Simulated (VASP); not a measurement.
A run of VASP 6.6.1 is set up as follows.

Contents of INCAR:

```
SYSTEM = LiCl
ALGO = Normal ; EDIFF = 1E-8
ENCUT = 750 ; GGA_COMPAT = .False.
IBRION = 8 ; ISIF = 2
ISMEAR = 0 ; LASPH = .True.
LCHARG = .True. ; LREAL = .False.
LWAVE = .False. ; NBANDS = 12
NELM = 120 ; NSW = 1
PREC = Accurate ; SIGMA = 0.01
```

Contents of KPOINTS:

```
k-points
0
Gamma
  8 8 8
  0 0 0
```

POSCAR

```
LiCl
1.0
    0.0000000000      2.4944118945      2.4944118945
    2.4944118945      0.0000000000      2.4944118945
    2.4944118945      2.4944118945      0.0000000000
Li Cl
1 1
Direct
    0.0000000000      0.0000000000      0.0000000000
    0.5000000000      0.5000000000      0.5000000000
```

Potentials or basis: VASP PAW LDA potentials, release 64 (Li_sv, Cl).

Run with:

```bash
$ cat potpaw_LDA.64/Li_sv/POTCAR potpaw_LDA.64/Cl/POTCAR > POTCAR
$ mpirun -np 1 vasp_std > vasp.out
```

Estimate the highest phonon frequency at Γ, LO-TO splitting left out.

216 cm⁻¹.

Phonon frequencies in cm⁻¹ (negative: imaginary):
| q point | frequencies |
| --- | --- |
| (0.000, 0.000, 0.000) | -2 -2 -2 216 216 216 |

The LDA phonon run behind this needed 69 s of wall time on one MPI rank of Intel Xeon (Emerald Rapids). The host was shared, so the time is rough.
